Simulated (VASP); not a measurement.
A run of VASP 6.6.1:

Contents of INCAR:

```
ALGO = Normal
EDIFF = 1E-6
ENCUT = 600
GGA = PE
GGA_COMPAT = F
ISIF = 2
ISMEAR = 0
LASPH = T
LCHARG = F
LREAL = F
LWAVE = F
NBANDS = 16
NELM = 120
PREC = Accurate
SIGMA = 0.05
```

File KPOINTS:

```
k-points
0
Gamma
  4 4 4
```

The input POSCAR:

```
Be3SbN
1.0
    3.9000000000      0.0000000000      0.0000000000
    0.0000000000      3.9000000000      0.0000000000
    0.0000000000      0.0000000000      3.9000000000
Sb N Be
1 1 3
Direct
    0.0000000000      0.0000000000      0.0000000000
    0.5000000000      0.5000000000      0.5000000000
    0.5000000000      0.5000000000      0.0000000000
    0.5000000000      0.0000000000      0.5000000000
    0.0000000000      0.5000000000      0.5000000000
```

Potentials or basis: VASP PAW PBE potentials, release 64 (Sb, N, Be).

Run with:

```console
$ cat potpaw_PBE.64/Sb/POTCAR potpaw_PBE.64/N/POTCAR potpaw_PBE.64/Be/POTCAR > POTCAR
$ mpirun -np 1 vasp_std > vasp.out
```

Hardware: 1 thread of Intel Xeon 8481C, on a shared host.

How long does it take, and how much memory?

Wall time 12 s on 1 thread of Intel Xeon 8481C, with other jobs on the host, peak memory 0.18 GiB. Counts: scf iterations 14, k points 10.
